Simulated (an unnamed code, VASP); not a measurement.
## One calculation of AlNi3, two programs

```xyz
4
Lattice="3.5231 0.0000 0.0000 0.0000 3.5231 0.0000 0.0000 0.0000 3.5231" Properties=species:S:1:pos:R:3 pbc="T T T"
Ni    1.7615    1.7615    0.0000
Ni    1.7615    0.0000    1.7615
Ni    0.0000    1.7615    1.7615
Al    0.0000    0.0000    0.0000
```

Alike in both runs: functional r2SCAN; k mesh 8 × 8 × 8; occupations fermi-dirac, width 0.05 eV; collinear spin.

```csv
,VASP,unnamed code
version,VASP 6.6.1,unnamed code
potentials or method,"VASP PAW PBE potentials, release 64 (Ni, Al)",unnamed-code PAW
plane-wave cutoff (eV),520,500
valence electrons in the cell,33,57
task,single point,band structure
```

VASP gave:

* gap on the k mesh at the Fermi level (eV): none
* pressure (GPa): 0.6
* net moment per atom (μB): 0.21
* size of the moment on the site where the two differ most (μB): 0.32

Problem. Which values does the unnamed code return?

Solution. gap on the k mesh at the Fermi level (eV): none; pressure (GPa): 0.5; net moment per atom (μB): 0.22; size of the moment on the site where the two differ most (μB): 0.35.

VASP's potentials were made for PBE, not for r2SCAN. Site moments also hang on the region over which each program counts them. A gap of «none» marks a metal or a gap that the smearing closes. VASP's potentials hold 33 valence electrons a cell and the unnamed code's 57, so a difference there can come from the potentials and not from the codes.

Noted on the unnamed code's run: the magnetic or orbital state may not be the lowest.

Cost of the runs:

|  | VASP | unnamed code |
| --- | --- | --- |
| wall time | not given | 19 s |
| run on | 1 core | 2 threads |
| processor | Intel Xeon 6975P-C (Granite Rapids) | Intel Xeon 6975P-C (Granite Rapids) |
| launch command | `mpirun -np 1 vasp_std > vasp.out` | `dft run input.yaml --threads 2 --pin off --max-ram 5632MiB --backend cpu --events-out ev --progress --plain --runs-dir out` |

Each time is that of a single run on a shared host, so it is rough. A run may also have computed things that aren't shown. The unnamed code was a development build.
